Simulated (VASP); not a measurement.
Write the native input for VASP 6.6.1 that does the following.

- Task: single point
- Functional: PBE
- Potentials or basis: VASP PAW PBE potentials, release 64 (In_d, As_d)
- Cutoff: 510 eV
- k mesh: 8 × 8 × 8
- Occupations: fermi-dirac, width 0.02 eV
- Spin: no spin polarisation
- Dipole correction: no
- Further INCAR settings: ALGO = Normal; EDIFF = 1e-06; NBANDS = 21

The structure of InAs lies in POSCAR:

```
InAs
1.0
   -0.0805579514      3.0503972791      3.0503972791
    3.0503972791     -0.0805579514      3.0503972791
    3.0503972791      3.0503972791     -0.0805579514
In As
1 1
Direct
   -0.0021474167     -0.0021474167     -0.0021474167
    0.2521474167      0.2521474167      0.2521474167
```

This cell differs from its parent crystal: epitaxial 111 strain +2.5%.

These files were run (other wordings do the same):

INCAR

```
PREC = Accurate ; ENCUT = 510
EDIFF = 1E-6 ; ISMEAR = -1
SIGMA = 0.02 ; LREAL = F
LASPH = T ; NELM = 120
ALGO = Normal ; ISIF = 2
LWAVE = F ; LCHARG = F
GGA = PE ; NBANDS = 21
GGA_COMPAT = F
```

KPOINTS

```
regular mesh
0
Gamma
  8 8 8
```

Potentials or basis: VASP PAW PBE potentials, release 64 (In_d, As_d).

Run with:

```bash
$ cat potpaw_PBE.64/In_d/POTCAR potpaw_PBE.64/As_d/POTCAR > POTCAR
$ mpirun -np 1 vasp_std > vasp.out
```

Results of the run:

The pressure is 0.2 GPa and the largest force is 0.011 eV/Å. The band gap on the k mesh is 0.20 eV (least direct gap 0.23 eV).

Caveat: the cell differs from its parent crystal (epitaxial 111 strain +2.5%); semilocal functionals underestimate gaps, and a narrow one can read as zero; spin-orbit coupling is left out, which moves the levels of the heavy elements.

Run time: 39 s on 1 thread of Intel(R) Xeon(R) Platinum 8375C CPU @ 2.90GHz (Ice Lake), on a shared host, peak memory 0.22 GiB.
